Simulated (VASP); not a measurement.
Wanted: the native input for a VASP 6.6.1 run.

```yaml
Task: single point
Functional: r2SCAN
Potentials_or_basis: VASP PAW PBE potentials, release 64 (Co, La, Si)
Cutoff: 520 eV
k_mesh: 4 × 4 × 2, shifted
Occupations: gaussian, width 0.05 eV
Spin: no spin polarisation
Dipole_correction: no
Further_INCAR_settings: LREAL = Auto; ALGO = Normal; EDIFF = 1e-06; NBANDS = 74
```

La4Co3Si12 (a cell with a defect):

```
Co La Si
1.0
     4.16750   -4.16750    0.00000
    -4.16750   -4.16750    0.00000
     0.00000    0.00000   -9.64202
Co La Si
3 4 12
Direct
  0.50000 0.50000 0.33952
  0.50000 0.00000 0.84015
  0.00000 0.00000 0.33952
  0.00000 0.50000 0.49504
  0.50000 0.50000 0.99462
  0.50000 0.00000 0.48705
  0.00000 0.00000 0.99462
  0.00000 0.00000 0.57563
  0.50000 0.00000 0.08213
  0.50000 0.50000 0.57563
  0.00000 0.50000 0.09024
  0.24912 0.25088 0.24008
  0.74132 0.24132 0.73190
  0.75088 0.74912 0.24008
  0.25868 0.75868 0.73190
  0.75088 0.25088 0.24008
  0.25868 0.24132 0.73190
  0.24912 0.74912 0.24008
  0.74132 0.75868 0.73190
```

The input as run:

POSCAR

```
La4Co3Si12
1.0
    4.1674988007     -4.1674988007      0.0000000000
   -4.1674988007     -4.1674988007      0.0000000000
    0.0000000000      0.0000000000     -9.6420207859
Co La Si
3 4 12
Direct
    0.5000000000      0.5000000000      0.3395194908
    0.5000000000      1.0000000000      0.8401525756
    0.0000000000      1.0000000000      0.3395194908
    0.0000000000      0.5000000000      0.4950400608
    0.5000000000      0.5000000000      0.9946233010
    0.5000000000      1.0000000000      0.4870547163
    0.0000000000      1.0000000000      0.9946233010
    0.0000000000      0.0000000000      0.5756288347
    0.5000000000      0.0000000000      0.0821331386
    0.5000000000      0.5000000000      0.5756288347
    0.0000000000      0.5000000000      0.0902381786
    0.2491245583      0.2508754417      0.2400838150
    0.7413191629      0.2413191629      0.7318957975
    0.7508754417      0.7491245583      0.2400838150
    0.2586808371      0.7586808371      0.7318957975
    0.7508754417      0.2508754417      0.2400838150
    0.2586808371      0.2413191629      0.7318957975
    0.2491245583      0.7491245583      0.2400838150
    0.7413191629      0.7586808371      0.7318957975
```

INCAR.step1

```
SYSTEM = La4Co3Si12
PREC = Accurate
ENCUT = 520
ISMEAR = 0
SIGMA = 0.05
LREAL = Auto
LASPH = .True.
NELM = 80
NBANDS = 74
GGA = PE
ALGO = Normal
EDIFF = 1E-4
LWAVE = .True.
LCHARG = .False.
```

INCAR.step2

```
SYSTEM = La4Co3Si12
PREC = Accurate
ENCUT = 520
EDIFF = 1E-6
ISMEAR = 0
SIGMA = 0.05
LREAL = Auto
LASPH = .True.
NELM = 80
ALGO = Normal
ISIF = 2
LWAVE = .False.
LCHARG = .False.
METAGGA = R2SCAN
LMIXTAU = .True.
NBANDS = 74
ISTART = 1
```

KPOINTS

```
Automatic mesh
0
Gamma
  4 4 2
  0.5 0.5 0.5
```

Potentials or basis: VASP PAW PBE potentials, release 64 (Co, La, Si).

Launch:

```bash
$ cat potpaw_PBE.64/Co/POTCAR potpaw_PBE.64/La/POTCAR potpaw_PBE.64/Si/POTCAR > POTCAR
$ cp INCAR.step1 INCAR
$ mpirun -np 1 vasp_std > vasp.out
$ cp INCAR.step2 INCAR
$ mpirun -np 1 vasp_std > vasp.out
```

It gave:

| Quantity | Value |
| --- | --- |
| Pressure | 0.7 GPa |
| Largest force | 0.027 eV/Å |
| Band gap on the k mesh | zero (an odd number of electrons rules out a gap without spin polarisation) |

Caveat: the PAW data sets were made with another functional, which shifts forces and pressure a little; spin-orbit coupling is left out, which moves the levels of the heavy elements; an odd number of electrons without spin polarisation forces a metal; a magnetic or distorted state may lie lower.

It took 11 min on 1 thread of Intel(R) Xeon(R) Platinum 8488C (Sapphire Rapids), with other jobs on the host, peak memory 0.47 GiB.
